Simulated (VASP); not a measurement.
# Zr6WS2 (an interface model) in VASP: further runs, part 2 of 2

VASP 6.6.1. The steps go on from the part before.

## (3) Single point, PBEsol+D3(BJ)

Input file INCAR:

```
PREC = Accurate ; ENCUT = 400
EDIFF = 1E-6 ; ISMEAR = 1
SIGMA = 0.1 ; LREAL = False
LASPH = True ; NELM = 120
ALGO = Normal ; ISIF = 2
LWAVE = False ; LCHARG = False
LDIPOL = True ; IDIPOL = 3
DIPOL = 0.5 0.5 0.515 ; GGA = PS
IVDW = 12 ; NBANDS = 59
GGA_COMPAT = False ; NELMDL = -8
```

Input file KPOINTS:

```
regular mesh
0
Gamma
  12 12 1
```

Input file POSCAR:

```
Zr6WS2
1.0
    3.1236332293      0.0000000000      0.0000000000
   -1.5618166147      2.7051457286      0.0000000000
    0.0000000000      0.0000000000     32.6128013118
Zr S W
6 2 1
Direct
    0.6666666667      0.3333333333      0.2146396421
    0.3333333333      0.6666666667      0.2888120216
    0.6666666667      0.3333333333      0.3675329827
    0.3333333333      0.6666666667      0.4468061231
    0.6666666667      0.3333333333      0.5241184046
    0.3333333333      0.6666666667      0.6019155948
    0.3333333333      0.6666666667      0.6818847042
    0.3333333333      0.6666666667      0.7792651706
    1.0000000000      0.0000000000      0.7311683351
```

Potentials or basis: VASP PAW PBE potentials, release 64 (Zr_sv, S, W_sv).

The run is started by

```sh
cat potpaw_PBE.64/Zr_sv/POTCAR potpaw_PBE.64/S/POTCAR potpaw_PBE.64/W_sv/POTCAR > POTCAR
mpirun -np 1 vasp_std > vasp.out
```

OUTCAR:

```text
PREC = Accurate
   ENCUT = 400
   EDIFF = 1E-6
   ISMEAR = 1
   LREAL = False
   LASPH = True
   NELM = 120
   ISIF = 2
   GGA = PS
   IVDW = 12
   NELMDL = -8
 IVDW          = 12

 ion  position               nearest neighbor table
   1  0.667  0.333  0.215-   2 3.02   2 3.02   2 3.02
   2  0.333  0.667  0.289-   1 3.02   1 3.02   1 3.02   3 3.14   3 3.14   3 3.14
   3  0.667  0.333  0.368-   2 3.14   2 3.14   2 3.14   4 3.15   4 3.15   4 3.15
   4  0.333  0.667  0.447-   5 3.10   5 3.10   5 3.10   3 3.15   3 3.15   3 3.15
   5  0.667  0.333  0.524-   4 3.10   4 3.10   4 3.10   6 3.11   6 3.11   6 3.11
   6  0.333  0.667  0.602-   7 2.61   5 3.11   5 3.11   5 3.11
   7  0.333  0.667  0.682-   9 2.42   9 2.42   9 2.42   6 2.61
   8  0.333  0.667  0.779-   9 2.39   9 2.39   9 2.39
   9  0.000  0.000  0.731-   8 2.39   8 2.39   8 2.39   7 2.42   7 2.42   7 2.42

  LATTYP: Found a hexagonal cell.
 ALAT       =     3.1236332293
 C/A-ratio  =    10.4406628172

  Lattice vectors:

 A1 = (   3.1236332293,   0.0000000000,   0.0000000000)
 A2 = (  -1.5618166147,   2.7051457286,   0.0000000000)
 A3 = (   0.0000000000,   0.0000000000,  32.6128013118)

Analysis of symmetry for initial positions (statically):
[... 1370 lines left out ...]
------------------------ aborting loop because EDIFF is reached ----------------------------------------

 vacuum level on the upper side and lower side of the slab       (xc-potential included)        -0.169        -0.378

 Edisp (eV)   -4.36142

 E8    (eV) :    -3.1507

  FORCE on cell =-STRESS in cart. coord.  units (eV):
  Direction    XX          YY          ZZ          XY          YZ          ZX
  --------------------------------------------------------------------------------------
  -------------------------------------------------------------------------------------
  Total      -2.13110    -2.13110    -0.12908     0.00000     0.00000    -0.00000
  in kB     -12.39014   -12.39014    -0.75045     0.00000     0.00000    -0.00000
  external pressure =       -8.51 kB  Pullay stress =        0.00 kB

 VOLUME and BASIS-vectors are now :
 -----------------------------------------------------------------------------
  energy-cutoff  :      400.00
  volume of cell :      275.57
      direct lattice vectors                 reciprocal lattice vectors
     3.123633229  0.000000000  0.000000000     0.320140019  0.184832926  0.000000000
    -1.561816615  2.705145729  0.000000000     0.000000000  0.369665852  0.000000000
     0.000000000  0.000000000 32.612801312     0.000000000  0.000000000  0.030662806

 POSITION                                       TOTAL-FORCE (eV/Angst)
 -----------------------------------------------------------------------------------
      1.56182      0.90172      7.00000         0.000000     -0.000000     -0.005388
     -0.00000      1.80343      9.41897        -0.000000      0.000000      0.001011
      1.56182      0.90172     11.98628        -0.000000      0.000000      0.001335
     -0.00000      1.80343     14.57160        -0.000000      0.000000     -0.001810
      1.56182      0.90172     17.09297        -0.000000     -0.000000      0.001497
     -0.00000      1.80343     19.63015         0.000000     -0.000000     -0.015751
     -0.00000      1.80343     22.23817         0.000000      0.000000     -0.017510
     -0.00000      1.80343     25.41402        -0.000000      0.000000      0.022042
      0.00000      0.00000     23.84545         0.000000     -0.000000      0.014575
 -----------------------------------------------------------------------------------
    total drift:                               -0.000001     -0.000000      0.000226

  FREE ENERGIE OF THE ION-ELECTRON SYSTEM (eV)
  ---------------------------------------------------
  free  energy   TOTEN  =       -82.7614624362 eV

  energy  without entropy=      -82.7636742742  energy(sigma->0) =      -82.76219972

 vacuum level on the upper side and lower side of the slab         8.958         8.735
```

OSZICAR:

```text
N       E                     dE             d eps       ncg     rms          rms(c)
DAV:   1     0.940475078293E+03    0.94048E+03   -0.47149E+04  2586   0.132E+03
DAV:   2     0.109172878618E+02   -0.92956E+03   -0.90591E+03  2518   0.432E+02
DAV:   3    -0.712339074074E+02   -0.82151E+02   -0.79525E+02  3484   0.943E+01
[... 43 lines left out ...]
DAV:  47    -0.784000378011E+02   -0.37218E-05   -0.19474E-06  1828   0.330E-03    0.369E-03
DAV:  48    -0.784000399706E+02   -0.21696E-05   -0.55885E-07  1422   0.242E-03    0.230E-03
DAV:  49    -0.784000426181E+02   -0.26475E-05   -0.47850E-07  1571   0.190E-03    0.154E-03
DAV:  50    -0.784000436950E+02   -0.10769E-05   -0.14746E-07  1347   0.117E-03    0.919E-04
DAV:  51    -0.784000439929E+02   -0.29795E-06   -0.58898E-08  1271   0.716E-04
   1 F= -.82761462E+02 E0= -.82762200E+02  d E =0.221184E-02
```

It took 28 min on 1 thread of Intel Xeon 8259CL, shared host; peak memory 0.39 GiB.

Results:

| Quantity | Value |
| --- | --- |
| Free energy | -82.7615 eV |
| Largest force | 0.022 eV/Å |
| Band gap on the k mesh | zero (bands 49 and 50 overlap by 1.23 eV) |
| Dispersion energy per atom | -0.485 eV |

Forces in eV/Å, atoms in the order of the input:
```
Zr   0.000  0.000 -0.005
Zr   0.000  0.000  0.001
Zr   0.000  0.000  0.001
Zr   0.000  0.000 -0.002
Zr   0.000  0.000  0.001
Zr   0.000  0.000 -0.016
S    0.000  0.000 -0.018
S    0.000  0.000  0.022
W    0.000  0.000  0.015
```

Levels at points of the mesh, in eV from the Fermi level:
| k point | band 45 | band 46 | band 47 | band 48 | band 49 | band 50 | band 51 | band 52 | band 53 | band 54 |
| --- | --- | --- | --- | --- | --- | --- | --- | --- | --- | --- |
| (0.00, 0.00, 0.00) | 0.13 | 0.39 | 0.72 | 0.80 | 0.80 | 0.83 | 0.86 | 0.86 | 0.92 | 0.92 |
| (0.50, 0.00, 0.00) | -1.49 | -1.22 | -1.14 | -0.79 | 0.08 | 0.70 | 0.85 | 1.24 | 1.42 | 1.44 |

Caveat: the PAW data sets were made with another functional, which shifts forces and pressure a little; spin-orbit coupling is left out, which moves the levels of the heavy elements.
